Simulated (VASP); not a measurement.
A run of VASP 6.6.1 is set up as follows.

File INCAR:

```
PREC = Accurate
ENCUT = 500
EDIFF = 1E-6
ISMEAR = 0
SIGMA = 0.1
LREAL = False
LASPH = True
NELM = 120
ALGO = Normal
ISIF = 2
LWAVE = False
LCHARG = False
NBANDS = 21
GGA_COMPAT = False
```

File KPOINTS:

```
regular mesh
0
Gamma
  9 9 6
```

File POSCAR:

```
Ru
1.0
    2.6731301676      0.0000000000      0.0000000000
   -1.3365650838      2.3149986327      0.0000000000
    0.0000000000      0.0000000000      4.2286285680
Ru
2
Direct
    0.3333333333      0.6666666667      0.2500000000
    0.6666666667      0.3333333333      0.7500000000
```

Potentials or basis: VASP PAW LDA potentials, release 64 (Ru_pv).

Command:

```console
$ cat potpaw_LDA.64/Ru_pv/POTCAR > POTCAR
$ mpirun -np 1 vasp_std > vasp.out
```

Problem. What does it give for the band gap on the k mesh?

Solution. Zero (bands 14 and 15 overlap by 3.25 eV).

Problem. Estimate the pressure.

Solution. 0.9 GPa.

Time and hardware: the LDA single point behind this (2 atoms in its input) took 31 s of wall time on one MPI rank of Intel Xeon 8481C. The host was shared with other jobs, which can slow a run.
